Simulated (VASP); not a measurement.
# As3Se in VASP: single point with PBE+D3(BJ)

Aim: the single point of As3Se with PBE+D3(BJ).

Everything below comes from runs of VASP 6.6.1. Logs are shortened: lines on timing, memory, paths and dates and some standing lists are left out, and cuts for length are marked.

### 1 The cell of the first run

The cell holds a sheet with vacuum, 4 atoms: a = 3.633 Å, b = 3.633 Å, c = 35.393 Å, α = 90.00°, β = 90.00°, γ = 120.00°.

### 2 Single point, PBE+D3(BJ)

The input, INCAR:

```
PREC = Accurate ; ENCUT = 400
EDIFF = 1E-6 ; ISMEAR = 0
SIGMA = 0.1 ; LREAL = F
LASPH = T ; NELM = 120
ALGO = Normal ; ISIF = 2
LWAVE = F ; LCHARG = T
LDIPOL = T ; IDIPOL = 3
DIPOL = 0.5 0.5 0.283 ; GGA = PE
IVDW = 12 ; LELF = T
LVHAR = T ; LVACPOTAV = T
NBANDS = 18 ; GGA_COMPAT = F
NELMDL = -8
```

The input, KPOINTS:

```
Automatic mesh
0
Gamma
  12 12 1
```

The input, POSCAR:

```
As3Se
1.0
    3.6331243005     -0.0000001397      0.0000000000
   -1.8165620292      3.1463780092      0.0000000000
    0.0000000000      0.0000000000     35.3931696000
As Se
3 1
Direct
    0.3333333333      0.6666666667      0.2333419383
    0.3333333333      0.6666666667      0.3321237497
    0.0000000000      0.0000000000      0.3710030371
    0.0000000000      0.0000000000      0.1939838355
```

Potentials or basis: VASP PAW PBE potentials, release 64 (As, Se).

On the command line:

```sh
cat potpaw_PBE.64/As/POTCAR potpaw_PBE.64/Se/POTCAR > POTCAR
mpirun -np 1 vasp_std > vasp.out
```

OUTCAR:

```text
PREC = Accurate
   ENCUT = 400
   EDIFF = 1E-6
   ISMEAR = 0
   LREAL = F
   LASPH = T
   NELM = 120
   ISIF = 2
   GGA = PE
   IVDW = 12
   NELMDL = -8
 IVDW          = 12

 ion  position               nearest neighbor table
   1  0.333  0.667  0.233-   4 2.52   4 2.52   4 2.52
   2  0.333  0.667  0.332-   3 2.51   3 2.51   3 2.51
   3  0.000  0.000  0.371-   2 2.51   2 2.51   2 2.51
   4  0.000  0.000  0.194-   1 2.52   1 2.52   1 2.52

  LATTYP: Found a hexagonal cell.
 ALAT       =     3.6331243005
 C/A-ratio  =     9.7417998044

  Lattice vectors:

 A1 = (   3.6331243005,  -0.0000001397,   0.0000000000)
 A2 = (  -1.8165620292,   3.1463780092,   0.0000000000)
 A3 = (   0.0000000000,   0.0000000000,  35.3931696000)

Analysis of symmetry for initial positions (statically):
=====================================================================
 Subroutine PRICEL returns:
 Original cell was already a primitive cell.

 Routine SETGRP: Setting up the symmetry group for a
 hexagonal supercell.

 Subroutine GETGRP returns: Found  6 space group operations
 (whereof  6 operations were pure point group operations)
 out of a pool of 24 trial point group operations.

The static configuration has the point symmetry C_3v.

Analysis of symmetry for dynamics (positions and initial velocities):
=====================================================================
 Subroutine PRICEL returns:
 Original cell was already a primitive cell.

 Routine SETGRP: Setting up the symmetry group for a
 hexagonal supercell.

 Subroutine GETGRP returns: Found  6 space group operations
 (whereof  6 operations were pure point group operations)
 out of a pool of 24 trial point group operations.

The dynamic configuration has the point symmetry C_3v.

 Subroutine INISYM returns: Found  6 space group operations
 (whereof  6 operations are pure point group operations),
 and found     1 'primitive' translations

----------------------------------------------------------------------------------------

                                     Primitive cell

  volume of cell :     404.5858

  direct lattice vectors                    reciprocal lattice vectors
     3.633124301 -0.000000140  0.000000000     0.275245199  0.158912876  0.000000000
    -1.816562029  3.146378009  0.000000000     0.000000012  0.317825773  0.000000000
     0.000000000  0.000000000 35.393169600     0.000000000  0.000000000  0.028254039

  length of vectors
     3.633124301  3.633124300 35.393169600     0.317825773  0.317825773  0.028254039

  position of ions in fractional coordinates (direct lattice)
     0.333333333  0.666666667  0.233341938
     0.333333333  0.666666667  0.332123750
     0.000000000  0.000000000  0.371003037
     0.000000000  0.000000000  0.193983835

  ion indices of the primitive-cell ions
   primitive index   ion index
                 1           1
                 2           2
                 3           3
                 4           4

----------------------------------------------------------------------------------------

 KPOINTS: Automatic mesh

Automatic generation of k-mesh.
 Grid dimensions read from file:
 generate k-points for:   12   12    1

 Generating k-lattice:

  Cartesian coordinates                     Fractional coordinates (reciprocal lattice)
     0.022937100  0.013242740  0.000000000     0.083333333  0.000000000  0.000000000
     0.000000001  0.026485481  0.000000000     0.000000000  0.083333333  0.000000000
     0.000000000  0.000000000  0.028254039     0.000000000  0.000000000  1.000000000

  Length of vectors
     0.026485481  0.026485481  0.028254039

  Shift w.r.t. Gamma in fractional coordinates (k-lattice)
     0.000000000  0.000000000  0.000000000

 Subroutine IBZKPT returns following result:
 ===========================================

 Found     19 irreducible k-points:

 Following reciprocal coordinates:
            Coordinates               Weight
  0.000000  0.000000  0.000000      1.000000
  0.083333  0.000000  0.000000      6.000000
  0.166667  0.000000  0.000000      6.000000
  0.250000  0.000000  0.000000      6.000000
  0.333333  0.000000  0.000000      6.000000
  0.416667  0.000000  0.000000      6.000000
[... 11 lines left out ...]
  0.333333  0.250000  0.000000     12.000000
  0.333333  0.333333  0.000000      2.000000
   k-points           NKPTS =     19   k-points in BZ     NKDIM =     19   number of bands    NBANDS=     18
   number of dos      NEDOS =    301   number of ions     NIONS =      4
   total plane-waves  NPLWV = 138240
   dimension x,y,z NGX =    24 NGY =   24 NGZ =  240
   dimension x,y,z NGXF=    48 NGYF=   48 NGZF=  480
   ions per type =               3   1
   NGX,Y,Z   is equivalent  to a cutoff of  10.98, 10.98, 11.27 a.u.
   NGXF,Y,Z  is equivalent  to a cutoff of  21.96, 21.96, 22.55 a.u.
 SYSTEM =  unknown system
   PREC   = accura    normal or accurate (medium, high low for compatibility)
   ISTART =      0    job   : 0-new  1-cont  2-samecut
   ICHARG =      2    charge: 1-file 2-atom 10-const
   ISPIN  =      1    spin polarized calculation?
   LNONCOLLINEAR =      F non collinear calculations
   LSORBIT =      F    spin-orbit coupling
   LASPH  =      T    aspherical Exc in radial PAW
   ENCUT  =  400.0 eV  29.40 Ry    5.42 a.u.   5.92  5.92 57.72*2*pi/ulx,y,z
   NELM   =    120;   NELMIN=  2; NELMDL= -8     # of ELM steps
   EDIFF  = 0.1E-05   stopping-criterion for ELM
   LREAL  =      F    real-space projection
   EDIFFG = 0.1E-04   stopping-criterion for IOM
   NSW    =      0    number of steps for IOM
   IBRION =     -1    ionic relax: 0-MD 1-quasi-New 2-CG
   NFREE  =      0    steps in history (QN), initial steepest desc. (CG)
   ISIF   =      2    stress and relaxation
   ISYM   =      2    0-nonsym 1-usesym 2-fastsym
   POTIM  = 0.5000    time-step for ionic-motion
   TEBEG  =    0.0;   TEEND  =   0.0 temperature during run
   PSTRESS=    0.0 pullay stress
   NELECT =      21.0000    total number of electrons
   NUPDOWN=      -1.0000    fix difference up-down
   EMIN   =  10.00;   EMAX   =-10.00  energy-range for DOS
   EFERMI =   0.00;   METHOD = LEGACY
   ISMEAR =     0;   SIGMA  =   0.10  broadening in eV -4-tet -1-fermi 0-gaus
   EFERMI_NEDOS =   21; number of points for ismear=-14 and -15
   IALGO  =     38    algorithm
   IMIX   =      4    mixing-type and parameters
     AMIX     =   0.40;   BMIX     =  1.00
     AMIX_MAG =   1.60;   BMIX_MAG =  1.00
  volume/ion in A,a.u.               =     101.15       682.57
  Fermi-wavevector in a.u.,A,eV,Ry     =   0.610676  1.154011  5.073960  0.372926
  Thomas-Fermi vector in A             =   1.666324
   LORBIT       =      0    0 simple, 1 ext, 2 COOP (PROOUT), +10 PAW based schemes
   GGA     = PE    functional components
   LHFCALC =     F    Hartree Fock is set to
   AEXX    =    0.0000 exact exchange contribution
   IVDW    =    12    specifies the selected vdW correction
   LEPSILON=     F    determine dielectric tensor
   LRPA    =     F    only Hartree local field effects (RPA)
 non-spin polarized calculation
 Gauss-broadening in eV      SIGMA  =   0.10
  energy-cutoff  :      400.00
  volume of cell :      404.59
 maximum number of plane-waves:      7398
 NGX is ok and might be reduce to    24

 dipolmoment           0.000000      0.000000     -0.030164 electrons x Angstroem

 number of electron      20.9999995 magnetization

 dipolmoment           0.000000      0.000000      0.018348 electrons x Angstroem

 Free energy of the ion-electron system (eV)
  ---------------------------------------------------
  ext. energy  EPLUGINS =         0.00000000
  ---------------------------------------------------
  free energy    TOTEN  =       -16.76014970 eV

  energy without entropy =      -16.74488564  energy(sigma->0) =      -16.75251767

 E-fermi :  -2.0748     XC(G=0):  -2.6781

 val. band max:       -2.0868938844   @ k =   0.4167   0.0833   0.0000
 cond. band min:      -2.0339659530   @ k =   0.0833   0.0000   0.0000
 fundamental gap:      0.0529279314
 Fermi energy:        -2.0747974840

 k-point     1 :       0.0000    0.0000    0.0000
  band No.  band energies     occupation
      1     -18.3626      2.00000
      2     -16.5486      2.00000
      3     -12.1629      2.00000
      4     -10.2534      2.00000
      5      -5.1607      2.00000
      6      -4.9047      2.00000
[... 10 lines left out ...]
     17       1.4705      0.00000
     18       1.8853      0.00000

 k-point     2 :       0.0833    0.0000    0.0000
  band No.  band energies     occupation
      1     -18.2832      2.00000
      2     -16.4585      2.00000
      3     -12.1708      2.00000
      4     -10.2492      2.00000
      5      -5.6317      2.00000
      6      -5.1399      2.00000
[... 10 lines left out ...]
     17       1.5840      0.00000
     18       1.9995      0.00000

 k-point     3 :       0.1667    0.0000    0.0000
  band No.  band energies     occupation
      1     -18.0499      2.00000
      2     -16.1909      2.00000
      3     -12.2308      2.00000
      4     -10.2846      2.00000
      5      -6.7140      2.00000
      6      -5.4909      2.00000
[... 10 lines left out ...]
     17       1.8767      0.00000
     18       2.3188      0.00000

 k-point     4 :       0.2500    0.0000    0.0000
  band No.  band energies     occupation
      1     -17.6800      2.00000
      2     -15.7559      2.00000
      3     -12.4412      2.00000
      4     -10.5111      2.00000
      5      -7.5450      2.00000
      6      -6.3709      2.00000
[... 270 lines left out ...]
      4     -11.8686      2.00000
      5      -8.0078      2.00000
      6      -7.3756      2.00000
[... 10 lines left out ...]
     17       3.6276      0.00000
     18       3.9859      0.00000

 k-point    18 :       0.3333    0.2500    0.0000
  band No.  band energies     occupation
      1     -16.2931      2.00000
      2     -13.7803      2.00000
      3     -13.6483      2.00000
      4     -12.5005      2.00000
      5      -8.3660      2.00000
      6      -7.2511      2.00000
[... 10 lines left out ...]
     17       3.8142      0.00000
     18       4.3713      0.00000

 k-point    19 :       0.3333    0.3333    0.0000
  band No.  band energies     occupation
      1     -16.1665      2.00000
      2     -13.8399      2.00000
      3     -13.0965      2.00000
      4     -13.0720      2.00000
      5      -8.5523      2.00000
      6      -7.4704      2.00000
[... 10 lines left out ...]
     17       4.1090      0.00000
     18       4.6902      0.00000

------------------------ aborting loop because EDIFF is reached ----------------------------------------

 Edisp (eV)   -1.01427

 E8    (eV) :    -0.4405

  FORCE on cell =-STRESS in cart. coord.  units (eV):
  Direction    XX          YY          ZZ          XY          YZ          ZX
  --------------------------------------------------------------------------------------
  -------------------------------------------------------------------------------------
  Total      -0.28735    -0.28735     0.68617    -0.00000     0.00000     0.00000
  in kB      -1.13793    -1.13793     2.71725    -0.00000     0.00000     0.00000
  external pressure =        0.15 kB  Pullay stress =        0.00 kB

 VOLUME and BASIS-vectors are now :
 -----------------------------------------------------------------------------
  energy-cutoff  :      400.00
  volume of cell :      404.59
      direct lattice vectors                 reciprocal lattice vectors
     3.633124301 -0.000000140  0.000000000     0.275245199  0.158912876  0.000000000
    -1.816562029  3.146378009  0.000000000     0.000000012  0.317825773  0.000000000
     0.000000000  0.000000000 35.393169600     0.000000000  0.000000000  0.028254039

 POSITION                                       TOTAL-FORCE (eV/Angst)
 -----------------------------------------------------------------------------------
      0.00000      2.09759      8.25871        -0.000000      0.000000      0.592298
      0.00000      2.09759     11.75491         0.000000     -0.000000     -0.148172
      0.00000      0.00000     13.13097        -0.000000      0.000000      0.096157
      0.00000      0.00000      6.86570         0.000000      0.000000     -0.540282
 -----------------------------------------------------------------------------------
    total drift:                                0.000000     -0.000000     -0.000019

  FREE ENERGIE OF THE ION-ELECTRON SYSTEM (eV)
  ---------------------------------------------------
  free  energy   TOTEN  =       -17.7744159066 eV

  energy  without entropy=      -17.7591518463  energy(sigma->0) =      -17.76678388

 vacuum level on the upper side and lower side of the slab         2.273         1.982
```

Wall time 3.4 min (1 thread of Intel Xeon (Emerald Rapids), shared host); peak memory 0.42 GiB.

Results:

```yaml
Free_energy: -17.7744 eV
Largest_force: 0.592 eV/Å
Band_gap_on_the_k_mesh: zero (an odd number of electrons rules out a gap without spin polarisation)
Dispersion_energy_per_atom: -0.254 eV
```

Forces in eV/Å, atoms in the order of the input:
```
As   0.000  0.000  0.592
As   0.000  0.000 -0.148
As   0.000  0.000  0.096
Se   0.000  0.000 -0.540
```

Levels at points of the mesh, in eV from the Fermi level:
| k point | band 8 | band 9 | band 10 | band 11 | band 12 | band 13 | band 14 | band 15 |
| --- | --- | --- | --- | --- | --- | --- | --- | --- |
| (0.00, 0.00, 0.00) | -1.51 | -1.18 | -1.18 | -0.39 | 0.87 | 1.05 | 1.05 | 2.35 |
| (0.50, 0.00, 0.00) | -3.97 | -3.00 | -2.56 | -0.33 | 0.68 | 0.98 | 1.90 | 2.48 |

Caveat: an odd number of electrons without spin polarisation forces a metal; a magnetic or distorted state may lie lower.

The gap in the log of VASP goes by the Fermi energy; the results here count the filled bands.